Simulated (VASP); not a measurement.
# Fe (Im-3m) in VASP: single point with r2SCAN

Aim: the single point of Fe with r2SCAN.

Everything below comes from runs of VASP 6.6.1. Logs are shortened: lines on timing, memory, paths and dates and some standing lists are left out, and cuts for length are marked.

## 1. The cell of the first run

Symmetry: Im-3m, No. 229, cubic system. Conventional cell: a = 2.891 Å, b = 2.891 Å, c = 2.891 Å, α = 90.00°, β = 90.00°, γ = 90.00°. Within 3.3 Å of Fe (site symmetry m-3m) lie 14 Fe at 2.50 to 2.89 Å.

## 2. Single point, r2SCAN, collinear spin, ferromagnetic start

Input file POSCAR:

```
Fe
1.0
   -1.4455000000      1.4455000000      1.4455000000
    1.4455000000     -1.4455000000      1.4455000000
    1.4455000000      1.4455000000     -1.4455000000
Fe
1
Direct
    0.0000000000      0.0000000000      0.0000000000
```

Input file INCAR.step1:

```
ALGO     = Normal         # electronic algorithm
EDIFF    = 1E-5           # SCF threshold, eV
ENCUT    = 660            # plane-wave cutoff, eV
GGA      = PE             # functional
GGA_COMPAT= F            
ISMEAR   = -1             # smearing method
ISPIN    = 2              # spin polarisation
LASPH    = T              # aspherical terms in the spheres
LCHARG   = F              # write CHGCAR
LMAXMIX  = 4              # l up to which the mixer works
LREAL    = F              # projectors in reciprocal space
LWAVE    = T              # write WAVECAR
MAGMOM   = 4              # initial moments
NBANDS   = 14             # bands
NELM     = 200            # most SCF steps
PREC     = Accurate       # precision mode
SIGMA    = 0.003          # smearing width, eV
```

Input file INCAR.step2:

```
ALGO     = Normal         # electronic algorithm
EDIFF    = 1E-6           # SCF threshold, eV
ENCUT    = 660            # plane-wave cutoff, eV
GGA_COMPAT= F            
ISIF     = 2              # what is computed and relaxed
ISMEAR   = -1             # smearing method
ISPIN    = 2              # spin polarisation
ISTART   = 1            
LASPH    = T              # aspherical terms in the spheres
LCHARG   = T              # write CHGCAR
LELF     = T              # ELF
LMAXMIX  = 4              # l up to which the mixer works
LMIXTAU  = T            
LORBIT   = 11             # projections on sites
LREAL    = F              # projectors in reciprocal space
LVHAR    = T            
LWAVE    = F              # write WAVECAR
MAGMOM   = 4              # initial moments
METAGGA  = R2SCAN         # meta-GGA
NBANDS   = 14             # bands
NELM     = 200            # most SCF steps
PREC     = Accurate       # precision mode
SIGMA    = 0.003          # smearing width, eV
```

Input file KPOINTS:

```
k-points
0
Gamma
  11 11 11
```

Potentials or basis: VASP PAW PBE potentials, release 64 (Fe).

Command:

```sh
$ cat potpaw_PBE.64/Fe/POTCAR > POTCAR
$ cp INCAR.step1 INCAR
$ mpirun -np 1 vasp_std > vasp.out
$ cp INCAR.step2 INCAR
$ mpirun -np 1 vasp_std > vasp.out
```

OUTCAR:

```text
EDIFF = 1E-6
   ENCUT = 660
   ISIF = 2
   ISMEAR = -1
   ISPIN = 2
   ISTART = 1
   LASPH = T
   LORBIT = 11
   LREAL = F
   METAGGA = R2SCAN
   NELM = 200
   PREC = Accurate

 ion  position               nearest neighbor table
   1  0.000  0.000  0.000-

  LATTYP: Found a body centered cubic cell.
 ALAT       =     2.8910000000

  Lattice vectors:

 A1 = (  -1.4455000000,   1.4455000000,   1.4455000000)
 A2 = (   1.4455000000,  -1.4455000000,   1.4455000000)
 A3 = (   1.4455000000,   1.4455000000,  -1.4455000000)

Analysis of symmetry for initial positions (statically):
=====================================================================
 Subroutine PRICEL returns:
 Original cell was already a primitive cell.

 Routine SETGRP: Setting up the symmetry group for a
 body centered cubic supercell.

 Subroutine GETGRP returns: Found 48 space group operations
 (whereof 48 operations were pure point group operations)
 out of a pool of 48 trial point group operations.

The static configuration has the point symmetry O_h .

Analysis of symmetry for dynamics (positions and initial velocities):
=====================================================================
 Subroutine PRICEL returns:
 Original cell was already a primitive cell.

 Routine SETGRP: Setting up the symmetry group for a
 body centered cubic supercell.

 Subroutine GETGRP returns: Found 48 space group operations
 (whereof 48 operations were pure point group operations)
 out of a pool of 48 trial point group operations.

The dynamic configuration has the point symmetry O_h .

Analysis of structural, dynamic, and magnetic symmetry:
=====================================================================
 Subroutine PRICEL returns:
 Original cell was already a primitive cell.

 Routine SETGRP: Setting up the symmetry group for a
 body centered cubic supercell.

 Subroutine GETGRP returns: Found 48 space group operations
 (whereof 48 operations were pure point group operations)
 out of a pool of 48 trial point group operations.

The overall configuration has the point symmetry O_h .

 Subroutine INISYM returns: Found 48 space group operations
 (whereof 48 operations are pure point group operations),
 and found     1 'primitive' translations

----------------------------------------------------------------------------------------

                                     Primitive cell

  volume of cell :      12.0813

  direct lattice vectors                    reciprocal lattice vectors
    -1.445500000  1.445500000  1.445500000     0.000000000  0.345901072  0.345901072
     1.445500000 -1.445500000  1.445500000     0.345901072  0.000000000  0.345901072
     1.445500000  1.445500000 -1.445500000     0.345901072  0.345901072  0.000000000

  length of vectors
     2.503679442  2.503679442  2.503679442     0.489177988  0.489177988  0.489177988

  position of ions in fractional coordinates (direct lattice)
     0.000000000  0.000000000  0.000000000

  ion indices of the primitive-cell ions
   primitive index   ion index
                 1           1

----------------------------------------------------------------------------------------

 KPOINTS: k-points

Automatic generation of k-mesh.
 Grid dimensions read from file:
 generate k-points for:   11   11   11

 Generating k-lattice:

  Cartesian coordinates                     Fractional coordinates (reciprocal lattice)
     0.000000000  0.031445552  0.031445552     0.090909091  0.000000000  0.000000000
     0.031445552  0.000000000  0.031445552     0.000000000  0.090909091  0.000000000
     0.031445552  0.031445552  0.000000000     0.000000000  0.000000000  0.090909091

  Length of vectors
     0.044470726  0.044470726  0.044470726

  Shift w.r.t. Gamma in fractional coordinates (k-lattice)
     0.000000000  0.000000000  0.000000000

 Subroutine IBZKPT returns following result:
 ===========================================

 Found     56 irreducible k-points:

 Following reciprocal coordinates:
            Coordinates               Weight
  0.000000  0.000000  0.000000      1.000000
  0.090909  0.000000  0.000000     12.000000
  0.181818  0.000000  0.000000     12.000000
  0.272727  0.000000  0.000000     12.000000
  0.363636  0.000000  0.000000     12.000000
  0.454545  0.000000  0.000000     12.000000
[... 16 lines left out ...]
  0.272727  0.181818  0.090909     48.000000
  0.363636  0.181818  0.090909     24.000000
 [... further k-points ...]
   k-points           NKPTS =     56   k-points in BZ     NKDIM =     56   number of bands    NBANDS=     14
   number of dos      NEDOS =    301   number of ions     NIONS =      1
   total plane-waves  NPLWV =  13824
   dimension x,y,z NGX =    24 NGY =   24 NGZ =   24
   dimension x,y,z NGXF=    48 NGYF=   48 NGZF=   48
   ions per type =               1
   NGX,Y,Z   is equivalent  to a cutoff of  15.94, 15.94, 15.94 a.u.
   NGXF,Y,Z  is equivalent  to a cutoff of  31.87, 31.87, 31.87 a.u.
 SYSTEM =  unknown system
   PREC   = accura    normal or accurate (medium, high low for compatibility)
   ISTART =      1    job   : 0-new  1-cont  2-samecut
   ICHARG =      0    charge: 1-file 2-atom 10-const
   ISPIN  =      2    spin polarized calculation?
   LNONCOLLINEAR =      F non collinear calculations
   LSORBIT =      F    spin-orbit coupling
   LASPH  =      T    aspherical Exc in radial PAW
   ENCUT  =  660.0 eV  48.51 Ry    6.96 a.u.   5.24  5.24  5.24*2*pi/ulx,y,z
   NELM   =    200;   NELMIN=  2; NELMDL=  0     # of ELM steps
   EDIFF  = 0.1E-05   stopping-criterion for ELM
   LREAL  =      F    real-space projection
   EDIFFG = 0.1E-04   stopping-criterion for IOM
   NSW    =      0    number of steps for IOM
   IBRION =     -1    ionic relax: 0-MD 1-quasi-New 2-CG
   NFREE  =      0    steps in history (QN), initial steepest desc. (CG)
   ISIF   =      2    stress and relaxation
   ISYM   =      2    0-nonsym 1-usesym 2-fastsym
   POTIM  = 0.5000    time-step for ionic-motion
   TEBEG  =    0.0;   TEEND  =   0.0 temperature during run
   PSTRESS=    0.0 pullay stress
   NELECT =       8.0000    total number of electrons
   NUPDOWN=      -1.0000    fix difference up-down
   EMIN   =  10.00;   EMAX   =-10.00  energy-range for DOS
   EFERMI =   0.00;   METHOD = LEGACY
   ISMEAR =    -1;   SIGMA  =   0.00  broadening in eV -4-tet -1-fermi 0-gaus
   EFERMI_NEDOS =   21; number of points for ismear=-14 and -15
   IALGO  =     38    algorithm
   IMIX   =      4    mixing-type and parameters
     AMIX     =   0.40;   BMIX     =  1.00
     AMIX_MAG =   1.60;   BMIX_MAG =  1.00
  volume/ion in A,a.u.               =      12.08        81.53
  Fermi-wavevector in a.u.,A,eV,Ry     =   1.426921  2.696491 27.702888  2.036105
  Thomas-Fermi vector in A             =   2.547147
   LORBIT       =     11    0 simple, 1 ext, 2 COOP (PROOUT), +10 PAW based schemes
   METAGGA = R2SCAN    functional components
   LHFCALC =     F    Hartree Fock is set to
   AEXX    =    0.0000 exact exchange contribution
   IVDW    =     0    specifies the selected vdW correction
   LEPSILON=     F    determine dielectric tensor
   LRPA    =     F    only Hartree local field effects (RPA)
 spin polarized calculation
  energy-cutoff  :      660.00
  volume of cell :       12.08
 maximum number of plane-waves:       478
 NGX is ok and might be reduce to    24

 number of electron       7.9999998 magnetization       2.6085667

 Free energy of the ion-electron system (eV)
  ---------------------------------------------------
  ext. energy  EPLUGINS =         0.00000000
  ---------------------------------------------------
  free energy    TOTEN  =       -14.35708905 eV

  energy without entropy =      -14.35706124  energy(sigma->0) =      -14.35707515

 E-fermi :   5.2695     XC(G=0): -13.8585

 val. band max:        5.2654559689   @ k =  -0.3636   0.3636   0.1818
 cond. band min:       5.3184961554   @ k =   0.0909   0.0909   0.0000
 fundamental gap:      0.0530401864
 Fermi energy:         5.2694667827

 spin component 1

 k-point     1 :       0.0000    0.0000    0.0000
  band No.  band energies     occupation
      1      -3.0894      1.00000
      2       2.2271      1.00000
      3       2.2271      1.00000
      4       2.2271      1.00000
      5       3.3586      1.00000
      6       3.3586      1.00000
      7      30.6292      0.00000
      8      30.6292      0.00000
      9      30.6292      0.00000
     10      35.2972      0.00000
     11      35.2972      0.00000
     12      36.8357      0.00000
     13      36.8357      0.00000
     14      36.8358      0.00000
[... 375 lines left out ...]
 k-point    24 :       0.3636    0.1818    0.0909
  band No.  band energies     occupation
      1       0.8308      1.00000
      2       1.2908      1.00000
      3       2.4803      1.00000
      4       3.4835      1.00000
      5       3.5720      1.00000
      6       9.3929      0.00000
      7      12.3366      0.00000
      8      17.3575      0.00000
      9      20.5070      0.00000
     10      34.8893      0.00000
     11      39.6279      0.00000
     12      39.9753      0.00000
     13      45.5778      0.00000
     14      46.0309      0.00000

 [... further k-points ...]

 spin component 2

 k-point     1 :       0.0000    0.0000    0.0000
  band No.  band energies     occupation
      1      -3.7716      1.00000
      2       5.6004      0.00000
      3       5.6004      0.00000
      4       5.6004      0.00000
      5       7.7833      0.00000
      6       7.7833      0.00000
      7      30.2191      0.00000
      8      30.2191      0.00000
      9      30.2191      0.00000
     10      35.8532      0.00000
     11      35.8532      0.00000
     12      38.5306      0.00000
     13      38.5306      0.00000
     14      38.5306      0.00000
[... 375 lines left out ...]
 k-point    24 :       0.3636    0.1818    0.0909
  band No.  band energies     occupation
      1       2.8742      1.00000
      2       3.9247      1.00000
      3       4.1692      1.00000
      4       7.8258      0.00000
      5       8.0646      0.00000
      6      11.0527      0.00000
      7      14.1718      0.00000
      8      18.3257      0.00000
      9      21.5489      0.00000
     10      35.3036      0.00000
     11      40.2288      0.00000
     12      41.3630      0.00000
     13      46.7014      0.00000
     14      47.7121      0.00000

 [... further k-points ...]

------------------------ aborting loop because EDIFF is reached ----------------------------------------

  FORCE on cell =-STRESS in cart. coord.  units (eV):
  Direction    XX          YY          ZZ          XY          YZ          ZX
  --------------------------------------------------------------------------------------
  -------------------------------------------------------------------------------------
  Total       -0.4865507     -0.4865507     -0.4865507     -0.0000000     -0.0000000      0.0000000
  in kB      -64.5244649    -64.5244649    -64.5244649     -0.0000000     -0.0000000      0.0000000
  external PRESSURE =     -64.5244649 kB  Pullay stress =       0.0000000 kB

 VOLUME and BASIS-vectors are now :
 -----------------------------------------------------------------------------
  energy-cutoff  :      660.00
  volume of cell :       12.08
      direct lattice vectors                 reciprocal lattice vectors
    -1.445500000  1.445500000  1.445500000     0.000000000  0.345901072  0.345901072
     1.445500000 -1.445500000  1.445500000     0.345901072  0.000000000  0.345901072
     1.445500000  1.445500000 -1.445500000     0.345901072  0.345901072  0.000000000

 POSITION                                       TOTAL-FORCE (eV/Angst)
 -----------------------------------------------------------------------------------
      0.00000      0.00000      0.00000         0.000000      0.000000      0.000000
 -----------------------------------------------------------------------------------
    total drift:                                0.000000      0.000000      0.000000

  FREE ENERGIE OF THE ION-ELECTRON SYSTEM (eV)
  ---------------------------------------------------
  free  energy   TOTEN  =       -14.3570890540 eV

  energy  without entropy=      -14.3570612379  energy(sigma->0) =      -14.35707515

 total charge

# of ion       s       p       d       tot
------------------------------------------
    1        0.465   0.524   6.161   7.150

 magnetization (x)

# of ion       s       p       d       tot
------------------------------------------
    1       -0.015  -0.123   2.831   2.693
```

Wall time 98 s (1 thread of Intel Xeon 8481C, shared host); peak memory 0.17 GiB.

What came out:

| Quantity | Value |
| --- | --- |
| Free energy | -14.3571 eV |
| Pressure | -6.5 GPa |
| Net moment | 2.61 μB per cell |
| Site moments | Fe +2.69 μB |
| Valence electrons inside the program's atomic spheres | Fe 7.15 |

Levels at points of the mesh, in eV from the Fermi level:
Spin up:
```
           k point  band 2  band 3  band 4  band 5  band 6  band 7  band 8  band 9
(0.00, 0.00, 0.00)   -3.04   -3.04   -3.04   -1.91   -1.91   25.36   25.36   25.36
```
Spin down:
| k point | band 1 | band 2 | band 3 | band 4 | band 5 | band 6 | band 7 |
| --- | --- | --- | --- | --- | --- | --- | --- |
| (0.00, 0.00, 0.00) | -9.04 | 0.33 | 0.33 | 0.33 | 2.51 | 2.51 | 24.95 |

Caveat: the cell stands under tension; the PAW data sets were made with another functional, which shifts forces and pressure a little.
